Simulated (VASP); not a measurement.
Set up this calculation in VASP 6.6.1, as the native input.

| Property | Result |
| --- | --- |
| Task | single point |
| Functional | PBE |
| Potentials or basis | VASP PAW PBE potentials, release 64 (Si, Al, C) |
| Cutoff | 520 eV |
| k mesh | 1 × 1 × 1 |
| Occupations | fermi-dirac, width 0.01 eV |
| Spin | collinear spin |
| Fixed moment | 1 μB |
| Dipole correction | no |
| Further INCAR settings | LREAL = Auto; ALGO = Normal; EDIFF = 1e-06; NBANDS = 86 |

The structure of AlSi15C15 (a cell with a defect) lies in POSCAR:

```
AlSi15C15
1.0
    6.1879230300      0.0000000600      0.0000000000
   -3.0939615600      5.3588985100      0.0000000000
    0.0000000000      0.0000000000     10.1287833600
Si Al C
15 1 15
Direct
    0.3318969991      0.1673052734      0.9354770127
   -0.0283317910     -0.0331219182      0.6956351765
    0.0064322171      0.0061604077      0.1841357381
    0.3376828048      0.6708949559      0.9398350880
    0.1509313527      0.8250867193      0.4370363984
    0.0019610168      0.4917794198      0.6920378046
    0.0115991857      0.5024383265      0.1884384266
    0.8359493470      0.1668327826      0.9376848791
    0.6813101336      0.3423376942      0.4335570072
    0.4983277850      0.0016609701      0.6868940477
    0.5033514635      0.0114474961      0.1853539496
    0.8352285229      0.6583998453      0.9450172503
    0.6523792175      0.8610900080      0.4233682218
    0.5008371980      0.4990226937      0.6984503221
    0.5018017052      0.5053344386      0.1856373992
    0.1796710622      0.3277302203      0.4362555544
    0.3185018252      0.1585532884      0.7415927198
    0.1743767704      0.3322423416      0.2379890965
   -0.0002749060     -0.0037890249     -0.0044095128
    0.3373250220      0.6712437216      0.7497759336
    0.1692809866      0.8373037820      0.2472643467
    0.0093305122      0.5034663363      0.5046439260
    0.0079239447      0.4986444499      0.0025441358
    0.8300892206      0.1593685621      0.7481969681
    0.6771285746      0.3470367942      0.2467034698
    0.4879078367      0.0180613554      0.4957667492
    0.5018442264      0.0067041706     -0.0032469842
    0.8265568796      0.6374162422      0.7644978399
    0.6701587524      0.8463097316      0.2405087475
    0.8647263134      0.8448407709      0.5297929484
    0.5015833530      0.5009361467     -0.0006928769
```

The input as run:

INCAR

```
ALGO = Normal
EDIFF = 1E-6
ENCUT = 520
GGA = PE
GGA_COMPAT = False
ISIF = 2
ISMEAR = -1
ISPIN = 2
LASPH = True
LCHARG = False
LORBIT = 11
LREAL = Auto
LWAVE = False
MAGMOM = 0 0.01 0 0 0 0 0 0 0.02 0 0 0 0.02 0 0 0.03 0 0.01 0.01 0 0 0.05 0.01 0.02 0.01 0.02 0 0.01 0 0.19 0
NBANDS = 86
NELM = 200
NUPDOWN = 1.0
PREC = Accurate
SIGMA = 0.01
```

KPOINTS

```
k-points
0
Gamma
  1 1 1
```

Potentials or basis: VASP PAW PBE potentials, release 64 (Si, Al, C).

Run with:

```bash
$ cat potpaw_PBE.64/Si/POTCAR potpaw_PBE.64/Al/POTCAR potpaw_PBE.64/C/POTCAR > POTCAR
$ mpirun -np 1 vasp_gam > vasp.out
```

Results of the run:

```
Pressure                                              : 4.9 GPa
Largest force                                         : 3.029 eV/Å
Net moment                                            : 1.00 μB per cell
Site moments                                          : Si +0.00, +0.01, +0.02, +0.04, +0.11 (each value once); Al +0.01; C +0.01, -0.01, +0.02, +0.03, -0.00, +0.00, +0.08 (each value once) μB
Valence electrons inside the program's atomic spheres : Si 1.65, 1.60, 1.66, 1.62, 1.63, 1.69, 1.71 (each value once); Al 0.80; C 2.54, 2.60, 2.58, 2.57, 2.56, 2.53, 2.59, 2.61, 2.49 (each value once)
```

Caveat: the k points lie up to 1.17 Å⁻¹ apart, too coarse for converged energies, forces and pressures; the total moment is fixed, so each spin has its own Fermi level and the state may be an excited one.

It took 4.2 min on 1 thread of Intel(R) Xeon(R) Processor (Emerald Rapids) (shared host), peak memory 0.55 GiB.
